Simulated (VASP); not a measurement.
Write the native input for VASP 6.6.1 that does the following.

```
Task                   : relaxation of cell and atoms
Functional             : LDA
Potentials or basis    : VASP PAW LDA potentials, release 64 (Zn, Ni)
Cutoff                 : 600 eV
k mesh                 : 8 × 8 × 8
Occupations            : gaussian, width 0.1 eV
Spin                   : no spin polarisation
Dipole correction      : no
Further INCAR settings : ALGO = Normal; EDIFF = 1e-07; IBRION = 2; EDIFFG = -0.05; NSW = 100; ISIF = 3
```

The structure of ZnNi lies in POSCAR:

```
ZnNi
1.0
    2.9083000000      0.0000000000      0.0000000000
    0.0000000000      2.9083000000      0.0000000000
    0.0000000000      0.0000000000      2.9083000000
Zn Ni
1 1
Direct
    0.5000000000      0.5000000000      0.5000000000
    0.0000000000      0.0000000000      0.0000000000
```

These files were run (other wordings do the same):

INCAR

```
SYSTEM = ZnNi
ALGO = Normal
EDIFF = 1E-7
EDIFFG = -0.05
ENCUT = 600
GGA = CA
GGA_COMPAT = .FALSE.
IBRION = 2
ISIF = 3
ISMEAR = 0
LASPH = .TRUE.
LCHARG = .FALSE.
LREAL = .FALSE.
LWAVE = .FALSE.
NELM = 120
NELMIN = 4
NSW = 100
PREC = Accurate
SIGMA = 0.1
```

KPOINTS

```
k-points
0
G
  8 8 8
  0 0 0
```

Potentials or basis: VASP PAW LDA potentials, release 64 (Zn, Ni).

Launch:

```bash
$ cat potpaw_LDA.64/Zn/POTCAR potpaw_LDA.64/Ni/POTCAR > POTCAR
$ mpirun -np 1 vasp_std > vasp.out
```

Results of the run:

```
Relaxed volume                        : 11.12 Å³/atom
Relaxed cell                          : a = 2.812 Å, b = 2.812 Å, c = 2.812 Å, α = 90.00°, β = 90.00°, γ = 90.00°
Space group after relaxing (to 0.1 Å) : Pm-3m (No. 221)
Energy gained by relaxing             : 62.2 meV/atom
Ionic steps                           : 3
Pressure after relaxing               : -0.2 GPa
Band gap on the k mesh                : zero (bands 11 and 12 overlap by 5.92 eV)
```

Wall time 27 s on 1 thread of Intel(R) Xeon(R) Processor (Emerald Rapids), on a shared host, peak memory 0.14 GiB.
